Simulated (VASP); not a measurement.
ZnS, 2 atoms in the cell. The structure is cubic, space group F-43m (No. 216). Conventional cell: a = 5.294 Å, b = 5.294 Å, c = 5.294 Å, α = 90.00°, β = 90.00°, γ = 90.00°. Zn (site symmetry -43m) has 4 S at 2.29 Å within 3.0 Å. S (site symmetry -43m) has 4 Zn at 2.29 Å within 3.0 Å. 

```yaml
Program: VASP 6.6.1
Task: vibrations by perturbation theory
Functional: PBE
Potentials_or_basis: VASP PAW PBE potentials, release 64 (Zn, S)
Cutoff: 520 eV
k_mesh: 10 × 10 × 10
Occupations: gaussian, width 0.01 eV
Spin: no spin polarisation
Dipole_correction: no
Further_INCAR_settings: ALGO = Normal; EDIFF = 1e-08; IBRION = 8; NSW = 1
```

Potentials or basis: VASP PAW PBE potentials, release 64 (Zn, S).

Run with:

```sh
$ cat potpaw_PBE.64/Zn/POTCAR potpaw_PBE.64/S/POTCAR > POTCAR
$ mpirun -np 1 vasp_std > vasp.out
```

Hardware: 1 thread of Intel(R) Xeon(R) Platinum 8259CL CPU @ 2.50GHz (Skylake/Cascade Lake) (shared host).

Question: Estimate the wall time of this run.

Answer: Wall time 10 min on 1 thread of Intel(R) Xeon(R) Platinum 8259CL CPU @ 2.50GHz (Skylake/Cascade Lake) (shared host), peak memory 0.34 GiB. Counts: scf iterations 159, k points 47.
